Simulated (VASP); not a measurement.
# Na in VASP: single point with LDA

Aim: the single point of Na with LDA.

Program: VASP 6.6.1. These are calculated values, not measurements. Logs are shortened: lines on timing, memory, paths and dates and some standing lists are left out, and cuts for length are marked.

### Step 1. The cell of the first run

The cell holds a single atom in a box, 1 atom: a = 14.000 Å, b = 14.400 Å, c = 14.800 Å, α = 90.00°, β = 90.00°, γ = 90.00°.

### Step 2. Single point, LDA, collinear spin

Contents of INCAR:

```
ALGO = Normal ; EDIFF = 1E-6
ENCUT = 400 ; GGA = CA
GGA_COMPAT = False ; ISIF = 2
ISMEAR = -1 ; ISPIN = 2
ISYM = 0 ; LASPH = True
LCHARG = False ; LORBIT = 11
LREAL = False ; LWAVE = False
MAGMOM = 1 ; NBANDS = 14
NELM = 200 ; PREC = Accurate
SIGMA = 0.01
```

Contents of KPOINTS:

```
k-points
0
Gamma
  1 1 1
```

Contents of POSCAR:

```
Na
1.0
   14.0000000000      0.0000000000      0.0000000000
    0.0000000000     14.4000000000      0.0000000000
    0.0000000000      0.0000000000     14.8000000000
Na
1
Direct
    0.5000000000      0.5000000000      0.5000000000
```

Potentials or basis: VASP PAW LDA potentials, release 64 (Na_pv).

Started as:

```
$ cat potpaw_LDA.64/Na_pv/POTCAR > POTCAR
$ mpirun -np 1 vasp_gam > vasp.out
```

OUTCAR:

```text
EDIFF = 1E-6
   ENCUT = 400
   GGA = CA
   ISIF = 2
   ISMEAR = -1
   ISPIN = 2
   ISYM = 0
   LASPH = True
   LORBIT = 11
   LREAL = False
   NELM = 200
   PREC = Accurate

 ion  position               nearest neighbor table
   1  0.500  0.500  0.500-

IMPORTANT INFORMATION: All symmetrisations will be switched off!
NOSYMM: (Re-)initialisation of all symmetry stuff for point group C_1.

----------------------------------------------------------------------------------------

                                     Primitive cell

  volume of cell :    2983.6800

  direct lattice vectors                    reciprocal lattice vectors
    14.000000000  0.000000000  0.000000000     0.071428571  0.000000000  0.000000000
     0.000000000 14.400000000  0.000000000     0.000000000  0.069444444  0.000000000
     0.000000000  0.000000000 14.800000000     0.000000000  0.000000000  0.067567568

  length of vectors
    14.000000000 14.400000000 14.800000000     0.071428571  0.069444444  0.067567568

  position of ions in fractional coordinates (direct lattice)
     0.500000000  0.500000000  0.500000000

  ion indices of the primitive-cell ions
   primitive index   ion index
                 1           1

----------------------------------------------------------------------------------------

 KPOINTS: k-points

Automatic generation of k-mesh.
 Grid dimensions read from file:
 generate k-points for:    1    1    1

 Generating k-lattice:

  Cartesian coordinates                     Fractional coordinates (reciprocal lattice)
     0.071428571  0.000000000  0.000000000     1.000000000  0.000000000  0.000000000
     0.000000000  0.069444444  0.000000000     0.000000000  1.000000000  0.000000000
     0.000000000  0.000000000  0.067567568     0.000000000  0.000000000  1.000000000

  Length of vectors
     0.071428571  0.069444444  0.067567568

  Shift w.r.t. Gamma in fractional coordinates (k-lattice)
     0.000000000  0.000000000  0.000000000

 Subroutine IBZKPT returns following result:
 ===========================================

 Found      1 irreducible k-points:

 Following reciprocal coordinates:
            Coordinates               Weight
  0.000000  0.000000  0.000000      1.000000
   k-points           NKPTS =      1   k-points in BZ     NKDIM =      1   number of bands    NBANDS=     14
   number of dos      NEDOS =    301   number of ions     NIONS =      1
   total plane-waves  NPLWV = 903168
   dimension x,y,z NGX =    96 NGY =   96 NGZ =   98
   dimension x,y,z NGXF=   192 NGYF=  192 NGZF=  196
   ions per type =               1
   NGX,Y,Z   is equivalent  to a cutoff of  11.40, 11.08, 11.01 a.u.
   NGXF,Y,Z  is equivalent  to a cutoff of  22.80, 22.17, 22.02 a.u.
 SYSTEM =  unknown system
   PREC   = accura    normal or accurate (medium, high low for compatibility)
   ISTART =      0    job   : 0-new  1-cont  2-samecut
   ICHARG =      2    charge: 1-file 2-atom 10-const
   ISPIN  =      2    spin polarized calculation?
   LNONCOLLINEAR =      F non collinear calculations
   LSORBIT =      F    spin-orbit coupling
   LASPH  =      T    aspherical Exc in radial PAW
   ENCUT  =  400.0 eV  29.40 Ry    5.42 a.u.  22.83 23.48 24.14*2*pi/ulx,y,z
   NELM   =    200;   NELMIN=  2; NELMDL= -5     # of ELM steps
   EDIFF  = 0.1E-05   stopping-criterion for ELM
   LREAL  =      F    real-space projection
   EDIFFG = 0.1E-04   stopping-criterion for IOM
   NSW    =      0    number of steps for IOM
   IBRION =     -1    ionic relax: 0-MD 1-quasi-New 2-CG
   NFREE  =      0    steps in history (QN), initial steepest desc. (CG)
   ISIF   =      2    stress and relaxation
   ISYM   =      0    0-nonsym 1-usesym 2-fastsym
   POTIM  = 0.5000    time-step for ionic-motion
   TEBEG  =    0.0;   TEEND  =   0.0 temperature during run
   PSTRESS=    0.0 pullay stress
   NELECT =       7.0000    total number of electrons
   NUPDOWN=      -1.0000    fix difference up-down
   EMIN   =  10.00;   EMAX   =-10.00  energy-range for DOS
   EFERMI =   0.00;   METHOD = LEGACY
   ISMEAR =    -1;   SIGMA  =   0.01  broadening in eV -4-tet -1-fermi 0-gaus
   EFERMI_NEDOS =   21; number of points for ismear=-14 and -15
   IALGO  =     38    algorithm
   IMIX   =      4    mixing-type and parameters
     AMIX     =   0.40;   BMIX     =  1.00
     AMIX_MAG =   1.60;   BMIX_MAG =  1.00
  volume/ion in A,a.u.               =    2983.68     20134.87
  Fermi-wavevector in a.u.,A,eV,Ry     =   0.217532  0.411076  0.643831  0.047320
  Thomas-Fermi vector in A             =   0.994525
   LORBIT       =     11    0 simple, 1 ext, 2 COOP (PROOUT), +10 PAW based schemes
   GGA     = CA    functional components
   LHFCALC =     F    Hartree Fock is set to
   AEXX    =    0.0000 exact exchange contribution
   IVDW    =     0    specifies the selected vdW correction
   LEPSILON=     F    determine dielectric tensor
   LRPA    =     F    only Hartree local field effects (RPA)
 spin polarized calculation
  energy-cutoff  :      400.00
  volume of cell :     2983.68
 maximum number of plane-waves:     27122
 NGX is ok and might be reduce to    90

 number of electron       7.0000005 magnetization       1.0000000

 Free energy of the ion-electron system (eV)
  ---------------------------------------------------
  ext. energy  EPLUGINS =         0.00000000
  ---------------------------------------------------
  free energy    TOTEN  =        -0.19807241 eV

  energy without entropy =       -0.19807241  energy(sigma->0) =       -0.19807241

 E-fermi :  -2.7378     XC(G=0):  -0.4755

 val. band max:       -3.0273472083   @ k =   0.0000   0.0000   0.0000
 cond. band min:      -2.0232568464   @ k =   0.0000   0.0000   0.0000
 fundamental gap:      1.0040903619
 Fermi energy:        -2.7377796362

 spin component 1

 k-point     1 :       0.0000    0.0000    0.0000
  band No.  band energies     occupation
      1     -28.6673      1.00000
      2     -28.6673      1.00000
      3     -28.6673      1.00000
      4      -3.0273      1.00000
      5      -0.8596      0.00000
      6      -0.8567      0.00000
      7      -0.8532      0.00000
      8      -0.1751      0.00000
      9       0.3516      0.00000
     10       0.3653      0.00000
     11       0.6696      0.00000
     12       0.6989      0.00000
     13       0.7054      0.00000
     14       0.7442      0.00000
 Fermi energy:        -2.7377796362

 spin component 2

 k-point     1 :       0.0000    0.0000    0.0000
  band No.  band energies     occupation
      1     -28.5958      1.00000
      2     -28.5958      1.00000
      3     -28.5958      1.00000
      4      -2.0233      0.00000
      5      -0.2062      0.00000
      6      -0.1963      0.00000
      7      -0.1850      0.00000
      8      -0.0824      0.00000
      9       0.4468      0.00000
     10       0.4712      0.00000
     11       0.8000      0.00000
     12       0.8083      0.00000
     13       0.8364      0.00000
     14       0.8687      0.00000

------------------------ aborting loop because EDIFF is reached ----------------------------------------

  FORCE on cell =-STRESS in cart. coord.  units (eV):
  Direction    XX          YY          ZZ          XY          YZ          ZX
  --------------------------------------------------------------------------------------
  -------------------------------------------------------------------------------------
  Total       -0.0463284     -0.0465708     -0.0464710      0.0000000      0.0000001     -0.0000001
  in kB       -0.0248774     -0.0250076     -0.0249540      0.0000000      0.0000000     -0.0000001
  external PRESSURE =      -0.0249464 kB  Pullay stress =       0.0000000 kB

 VOLUME and BASIS-vectors are now :
 -----------------------------------------------------------------------------
  energy-cutoff  :      400.00
  volume of cell :     2983.68
      direct lattice vectors                 reciprocal lattice vectors
    14.000000000  0.000000000  0.000000000     0.071428571  0.000000000  0.000000000
     0.000000000 14.400000000  0.000000000     0.000000000  0.069444444  0.000000000
     0.000000000  0.000000000 14.800000000     0.000000000  0.000000000  0.067567568

 POSITION                                       TOTAL-FORCE (eV/Angst)
 -----------------------------------------------------------------------------------
      7.00000      7.20000      7.40000        -0.000000     -0.000000     -0.000000
 -----------------------------------------------------------------------------------
    total drift:                               -0.000000     -0.000000     -0.000000

  FREE ENERGIE OF THE ION-ELECTRON SYSTEM (eV)
  ---------------------------------------------------
  free  energy   TOTEN  =        -0.1980724135 eV

  energy  without entropy=       -0.1980724135  energy(sigma->0) =       -0.19807241

 total charge

# of ion       s       p       d       tot
------------------------------------------
    1        0.120   5.939   0.000   6.058

 magnetization (x)

# of ion       s       p       d       tot
------------------------------------------
    1        0.120  -0.002   0.000   0.118
```

Wall time 2.6 min (1 thread of Intel Xeon 8481C, shared host); peak memory 1.1 GiB.

Results:

- Free energy: -0.1981 eV
- Pressure: 0.0 GPa
- Band gap on the k mesh: 1.00 eV
- Net moment: 1.00 μB per cell
- Site moments: Na +0.12 μB
- Valence electrons inside the program's atomic spheres: Na 6.06
